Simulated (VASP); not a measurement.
# InGaN2 (P3m1) in VASP: notebook

InGaN2 is run at these levels: PBEsol; tasks: single point.

Program: VASP 6.6.1. These are calculated values, not measurements. Logs are shortened: lines on timing, memory, paths and dates and some standing lists are left out, and cuts for length are marked.

## 1. The cell of the first run

The structure is trigonal, space group P3m1 (No. 156). Conventional cell: a = 3.411 Å, b = 3.411 Å, c = 5.552 Å, α = 90.00°, β = 90.00°, γ = 120.00°. Within 2.8 Å of In (site symmetry 3m) lie 4 N at 2.13 to 2.20 Å. Ga (site symmetry 3m) has 4 N at 1.94 to 2.06 Å within 2.6 Å. Within 2.6 Å of N (site symmetry 3m) lie 1 Ga at 1.94 Å and 3 In at 2.13 Å. N (site symmetry 3m) has 3 Ga at 2.06 Å and 1 In at 2.20 Å within 2.7 Å.

## 2. Single point, PBEsol

Input file INCAR:

```
  ALGO = Normal
  EDIFF = 1E-6
  ENCUT = 600
  GGA = PS
  GGA_COMPAT = False
  ISIF = 2
  ISMEAR = 0
  LASPH = True
  LCHARG = False
  LREAL = False
  LWAVE = False
  NBANDS = 26
  NELM = 120
  PREC = Accurate
  SIGMA = 0.05
```

Input file KPOINTS:

```
k-points
0
Gamma
  6 6 4
```

Input file POSCAR:

```
InGaN2
1.0
    3.4106189600      0.0000000000      0.0000000000
   -1.7053094800      2.9536829000      0.0000000000
    0.0000000000      0.0000000000      5.5516130000
In Ga N
1 1 2
Direct
    0.0000000000      0.0000000000      0.9984020000
    0.6666666667      0.3333333333      0.4953560000
    0.6666666667      0.3333333333      0.1456170000
    0.0000000000      0.0000000000      0.6022240000
```

Potentials or basis: VASP PAW PBE potentials, release 64 (In_d, Ga_d, N).

On the command line:

```
> cat potpaw_PBE.64/In_d/POTCAR potpaw_PBE.64/Ga_d/POTCAR potpaw_PBE.64/N/POTCAR > POTCAR
> mpirun -np 1 vasp_std > vasp.out
```

OUTCAR:

```text
EDIFF = 1E-6
   ENCUT = 600
   GGA = PS
   ISIF = 2
   ISMEAR = 0
   LASPH = True
   LREAL = False
   NELM = 120
   PREC = Accurate

 ion  position               nearest neighbor table
   1  0.000  0.000  0.998-   3 2.13   3 2.13   3 2.13   4 2.20   2 3.39   2 3.39   2 3.39   2 3.42
                             2 3.42   2 3.42
   2  0.667  0.333  0.495-   3 1.94   4 2.06   4 2.06   4 2.06   1 3.39   1 3.39   1 3.39   1 3.42
                             1 3.42   1 3.42
   3  0.667  0.333  0.146-   2 1.94   1 2.13   1 2.13   1 2.13
   4  0.000  0.000  0.602-   2 2.06   2 2.06   2 2.06   1 2.20

  LATTYP: Found a hexagonal cell.
 ALAT       =     3.4106189600
 C/A-ratio  =     1.6277435460

  Lattice vectors:

 A1 = (   3.4106189600,   0.0000000000,   0.0000000000)
 A2 = (  -1.7053094800,   2.9536829000,   0.0000000000)
 A3 = (   0.0000000000,   0.0000000000,   5.5516130000)

Analysis of symmetry for initial positions (statically):
=====================================================================
 Subroutine PRICEL returns:
 Original cell was already a primitive cell.

 Routine SETGRP: Setting up the symmetry group for a
 hexagonal supercell.

 Subroutine GETGRP returns: Found  6 space group operations
 (whereof  6 operations were pure point group operations)
 out of a pool of 24 trial point group operations.

The static configuration has the point symmetry C_3v.

Analysis of symmetry for dynamics (positions and initial velocities):
=====================================================================
 Subroutine PRICEL returns:
 Original cell was already a primitive cell.

 Routine SETGRP: Setting up the symmetry group for a
 hexagonal supercell.

 Subroutine GETGRP returns: Found  6 space group operations
 (whereof  6 operations were pure point group operations)
 out of a pool of 24 trial point group operations.

The dynamic configuration has the point symmetry C_3v.

 Subroutine INISYM returns: Found  6 space group operations
 (whereof  6 operations are pure point group operations),
 and found     1 'primitive' translations

----------------------------------------------------------------------------------------

                                     Primitive cell

  volume of cell :      55.9263

  direct lattice vectors                    reciprocal lattice vectors
     3.410618960  0.000000000  0.000000000     0.293201912  0.169280189  0.000000000
    -1.705309480  2.953682900  0.000000000     0.000000000  0.338560378  0.000000000
     0.000000000  0.000000000  5.551613000     0.000000000  0.000000000  0.180127830

  length of vectors
     3.410618960  3.410619166  5.551613000     0.338560399  0.338560378  0.180127830

  position of ions in fractional coordinates (direct lattice)
     0.000000000  0.000000000  0.998402000
     0.666666667  0.333333333  0.495356000
     0.666666667  0.333333333  0.145617000
     0.000000000  0.000000000  0.602224000

  ion indices of the primitive-cell ions
   primitive index   ion index
                 1           1
                 2           2
                 3           3
                 4           4

----------------------------------------------------------------------------------------

 KPOINTS: k-points

Automatic generation of k-mesh.
 Grid dimensions read from file:
 generate k-points for:    6    6    4

 Generating k-lattice:

  Cartesian coordinates                     Fractional coordinates (reciprocal lattice)
     0.048866985  0.028213365  0.000000000     0.166666667  0.000000000  0.000000000
     0.000000000  0.056426730  0.000000000     0.000000000  0.166666667  0.000000000
     0.000000000  0.000000000  0.045031957     0.000000000  0.000000000  0.250000000

  Length of vectors
     0.056426733  0.056426730  0.045031957

  Shift w.r.t. Gamma in fractional coordinates (k-lattice)
     0.000000000  0.000000000  0.000000000

 Subroutine IBZKPT returns following result:
 ===========================================

 Found     24 irreducible k-points:

 Following reciprocal coordinates:
            Coordinates               Weight
  0.000000  0.000000  0.000000      1.000000
  0.166667  0.000000  0.000000      6.000000
  0.333333  0.000000  0.000000      6.000000
  0.500000  0.000000  0.000000      3.000000
  0.166667  0.166667  0.000000      6.000000
  0.333333  0.166667  0.000000     12.000000
[... 16 lines left out ...]
  0.333333  0.166667  0.500000     12.000000
  0.333333  0.333333  0.500000      2.000000
   k-points           NKPTS =     24   k-points in BZ     NKDIM =     24   number of bands    NBANDS=     26
   number of dos      NEDOS =    301   number of ions     NIONS =      4
   total plane-waves  NPLWV =  37632
   dimension x,y,z NGX =    28 NGY =   28 NGZ =   48
   dimension x,y,z NGXF=    56 NGYF=   56 NGZF=   96
   ions per type =               1   1   2
   NGX,Y,Z   is equivalent  to a cutoff of  13.65, 13.65, 14.37 a.u.
   NGXF,Y,Z  is equivalent  to a cutoff of  27.30, 27.30, 28.75 a.u.
 SYSTEM =  unknown system
   PREC   = accura    normal or accurate (medium, high low for compatibility)
   ISTART =      0    job   : 0-new  1-cont  2-samecut
   ICHARG =      2    charge: 1-file 2-atom 10-const
   ISPIN  =      1    spin polarized calculation?
   LNONCOLLINEAR =      F non collinear calculations
   LSORBIT =      F    spin-orbit coupling
   LASPH  =      T    aspherical Exc in radial PAW
   ENCUT  =  600.0 eV  44.10 Ry    6.64 a.u.   6.81  6.81 11.09*2*pi/ulx,y,z
   NELM   =    120;   NELMIN=  2; NELMDL= -5     # of ELM steps
   EDIFF  = 0.1E-05   stopping-criterion for ELM
   LREAL  =      F    real-space projection
   EDIFFG = 0.1E-04   stopping-criterion for IOM
   NSW    =      0    number of steps for IOM
   IBRION =     -1    ionic relax: 0-MD 1-quasi-New 2-CG
   NFREE  =      0    steps in history (QN), initial steepest desc. (CG)
   ISIF   =      2    stress and relaxation
   ISYM   =      2    0-nonsym 1-usesym 2-fastsym
   POTIM  = 0.5000    time-step for ionic-motion
   TEBEG  =    0.0;   TEEND  =   0.0 temperature during run
   PSTRESS=    0.0 pullay stress
   NELECT =      36.0000    total number of electrons
   NUPDOWN=      -1.0000    fix difference up-down
   EMIN   =  10.00;   EMAX   =-10.00  energy-range for DOS
   EFERMI =   0.00;   METHOD = LEGACY
   ISMEAR =     0;   SIGMA  =   0.05  broadening in eV -4-tet -1-fermi 0-gaus
   EFERMI_NEDOS =   21; number of points for ismear=-14 and -15
   IALGO  =     38    algorithm
   IMIX   =      4    mixing-type and parameters
     AMIX     =   0.40;   BMIX     =  1.00
     AMIX_MAG =   1.60;   BMIX_MAG =  1.00
  volume/ion in A,a.u.               =      13.98        94.35
  Fermi-wavevector in a.u.,A,eV,Ry     =   1.413525  2.671175 27.185171  1.998054
  Thomas-Fermi vector in A             =   2.535162
   LORBIT       =      0    0 simple, 1 ext, 2 COOP (PROOUT), +10 PAW based schemes
   GGA     = PS    functional components
   LHFCALC =     F    Hartree Fock is set to
   AEXX    =    0.0000 exact exchange contribution
   IVDW    =     0    specifies the selected vdW correction
   LEPSILON=     F    determine dielectric tensor
   LRPA    =     F    only Hartree local field effects (RPA)
 non-spin polarized calculation
 Gauss-broadening in eV      SIGMA  =   0.05
  energy-cutoff  :      600.00
  volume of cell :       55.93
 maximum number of plane-waves:      1882
 NGX is ok and might be reduce to    28
   NGX = 13   NGY = 13   NGZ = 23

 number of electron      36.0000006 magnetization

 Free energy of the ion-electron system (eV)
  ---------------------------------------------------
  ext. energy  EPLUGINS =         0.00000000
  ---------------------------------------------------
  free energy    TOTEN  =       -24.35620812 eV

  energy without entropy =      -24.35616006  energy(sigma->0) =      -24.35618409

 E-fermi :   5.6402     XC(G=0): -11.1706

 val. band max:        5.5573564191   @ k =   0.0000   0.0000   0.0000
 cond. band min:       5.7134641797   @ k =   0.0000   0.0000   0.0000
 fundamental gap:      0.1561077606
 Fermi energy:         5.6401993136

 k-point     1 :       0.0000    0.0000    0.0000
  band No.  band energies     occupation
      1      -9.4740      2.00000
      2      -9.2151      2.00000
      3      -8.0466      2.00000
      4      -8.0466      2.00000
      5      -7.9724      2.00000
      6      -7.9057      2.00000
[... 18 lines left out ...]
     25      16.4314      0.00000
     26      16.4314      0.00000

 k-point     2 :       0.1667    0.0000    0.0000
  band No.  band energies     occupation
      1      -9.4005      2.00000
      2      -9.1788      2.00000
      3      -8.0201      2.00000
      4      -7.9922      2.00000
      5      -7.9280      2.00000
      6      -7.9046      2.00000
[... 18 lines left out ...]
     25      15.9823      0.00000
     26      16.4890      0.00000

 k-point     3 :       0.3333    0.0000    0.0000
  band No.  band energies     occupation
      1      -9.3941      2.00000
      2      -9.0863      2.00000
      3      -7.9826      2.00000
      4      -7.9731      2.00000
      5      -7.9354      2.00000
      6      -7.8892      2.00000
[... 18 lines left out ...]
     25      15.8014      0.00000
     26      16.9944      0.00000

 k-point     4 :       0.5000    0.0000    0.0000
  band No.  band energies     occupation
      1      -9.4239      2.00000
      2      -9.0554      2.00000
      3      -7.9801      2.00000
      4      -7.9760      2.00000
      5      -7.9335      2.00000
      6      -7.8693      2.00000
[... 18 lines left out ...]
     25      16.3931      0.00000
     26      17.4468      0.00000
[... 496 lines left out ...]
      1      -9.3518      2.00000
      2      -9.0298      2.00000
      3      -7.9973      2.00000
      4      -7.9832      2.00000
      5      -7.9290      2.00000
      6      -7.8903      2.00000
[... 18 lines left out ...]
     25      15.5372      0.00000
     26      16.3868      0.00000

 k-point    23 :       0.3333    0.1667    0.5000
  band No.  band energies     occupation
      1      -9.3879      2.00000
      2      -8.9947      2.00000
      3      -7.9822      2.00000
      4      -7.9654      2.00000
      5      -7.9405      2.00000
      6      -7.8818      2.00000
[... 18 lines left out ...]
     25      16.1352      0.00000
     26      16.9246      0.00000

 k-point    24 :       0.3333    0.3333    0.5000
  band No.  band energies     occupation
      1      -9.3889      2.00000
      2      -8.9827      2.00000
      3      -7.9738      2.00000
      4      -7.9444      2.00000
      5      -7.9387      2.00000
      6      -7.8986      2.00000
[... 18 lines left out ...]
     25      17.0835      0.00000
     26      17.3987      0.00000

------------------------ aborting loop because EDIFF is reached ----------------------------------------

  FORCE on cell =-STRESS in cart. coord.  units (eV):
  Direction    XX          YY          ZZ          XY          YZ          ZX
  --------------------------------------------------------------------------------------
  -------------------------------------------------------------------------------------
  Total       -2.2611457     -2.2611460     -1.8914462     -0.0000000      0.0000000      0.0000000
  in kB      -64.7773036    -64.7773140    -54.1861536     -0.0000000      0.0000000      0.0000000
  external PRESSURE =     -61.2469237 kB  Pullay stress =       0.0000000 kB

 VOLUME and BASIS-vectors are now :
 -----------------------------------------------------------------------------
  energy-cutoff  :      600.00
  volume of cell :       55.93
      direct lattice vectors                 reciprocal lattice vectors
     3.410618960  0.000000000  0.000000000     0.293201912  0.169280189  0.000000000
    -1.705309480  2.953682900  0.000000000     0.000000000  0.338560378  0.000000000
     0.000000000  0.000000000  5.551613000     0.000000000  0.000000000  0.180127830

 POSITION                                       TOTAL-FORCE (eV/Angst)
 -----------------------------------------------------------------------------------
      0.00000      0.00000      5.54274         0.000000      0.000000      0.064103
      1.70531      0.98456      2.75002        -0.000000      0.000000     -0.004422
      1.70531      0.98456      0.80841         0.000000     -0.000000     -0.085664
      0.00000      0.00000      3.34331        -0.000000      0.000000      0.025984
 -----------------------------------------------------------------------------------
    total drift:                               -0.000001      0.000003     -0.000289

  FREE ENERGIE OF THE ION-ELECTRON SYSTEM (eV)
  ---------------------------------------------------
  free  energy   TOTEN  =       -24.3562081159 eV

  energy  without entropy=      -24.3561600627  energy(sigma->0) =      -24.35618409
```

It took 58 s on 1 thread of Intel Xeon 8481C, shared host; peak memory 0.21 GiB.

Results:

```yaml
Free_energy: -24.3562 eV
Pressure: -6.1 GPa
Largest_force: 0.086 eV/Å
Band_gap_on_the_k_mesh: 0.16 eV
```

Forces on the atoms (eV/Å):
```
In   0.000  0.000  0.064
Ga   0.000  0.000 -0.004
N    0.000  0.000 -0.086
N    0.000  0.000  0.026
```

Caveat: the cell stands under tension; semilocal functionals underestimate gaps, and a narrow one can read as zero; the PAW data sets were made with another functional, which shifts forces and pressure a little; spin-orbit coupling is left out, which moves the levels of the heavy elements.

## 3. Single point, PBEsol

This run uses another cell than the first one, of 13.70 Å³/atom.

Input file INCAR:

```
SYSTEM = InGaN2
  PREC = Accurate
  ENCUT = 600
  EDIFF = 1E-6
  ISMEAR = 0
  SIGMA = 0.05
  LREAL = .FALSE.
  LASPH = .TRUE.
  NELM = 120
  ALGO = Normal
  ISIF = 2
  LWAVE = .FALSE.
  LCHARG = .TRUE.
  GGA = PS
  LELF = .TRUE.
  LVHAR = .TRUE.
  NBANDS = 26
  GGA_COMPAT = .FALSE.
```

Input file KPOINTS:

```
Automatic mesh
0
G
  6 6 4
  0 0 0
```

POSCAR, as its differences from that of step 2:

```diff
@@ -2,4 +2,4 @@
 1.0
-    3.4106189600      0.0000000000      0.0000000000
-   -1.7053094800      2.9536829000      0.0000000000
+    3.3766260800      0.0000000000      0.0000000000
+   -1.6883130400      2.9242442000      0.0000000000
     0.0000000000      0.0000000000      5.5516130000
```

Potentials or basis: VASP PAW PBE potentials, release 64 (In_d, Ga_d, N).

On the command line:

```
> cat potpaw_PBE.64/In_d/POTCAR potpaw_PBE.64/Ga_d/POTCAR potpaw_PBE.64/N/POTCAR > POTCAR
> mpirun -np 1 vasp_std > vasp.out
```

It took 36 s on 1 thread of Intel Xeon 8481C, shared host; peak memory 0.2 GiB.

It converged, with:

| Quantity | Value |
| --- | --- |
| Free energy | -24.3876 eV |
| Pressure | -3.5 GPa |
| Largest force | 0.099 eV/Å |
| Band gap on the k mesh | 0.22 eV |

Forces in eV/Å, atoms in the order of the input:
```
In   0.000  0.000 -0.099
Ga   0.000  0.000 -0.034
N    0.000  0.000  0.065
N    0.000  0.000  0.068
```

Stress tensor (GPa, compression positive):
```
-2.98  0.00  0.00
 0.00 -2.98  0.00
 0.00  0.00 -4.47
```

Levels at points of the mesh, in eV from the valence-band top:
```
           k point  band 16  band 17  band 18  band 19  band 20  band 21
(0.00, 0.00, 0.00)    -0.32     0.00     0.00     0.22     3.17     7.30
(0.50, 0.00, 0.00)    -2.62    -2.11    -0.90     3.89     4.76     4.97
(0.00, 0.00, 0.50)    -0.94    -0.25    -0.25     2.48     3.07     6.37
(0.50, 0.00, 0.50)    -2.15    -1.61    -1.48     3.19     3.67     6.13
```

Caveat: the cell stands under tension; semilocal functionals underestimate gaps, and a narrow one can read as zero; the PAW data sets were made with another functional, which shifts forces and pressure a little; spin-orbit coupling is left out, which moves the levels of the heavy elements.

(Continued in part 2 of 2.)
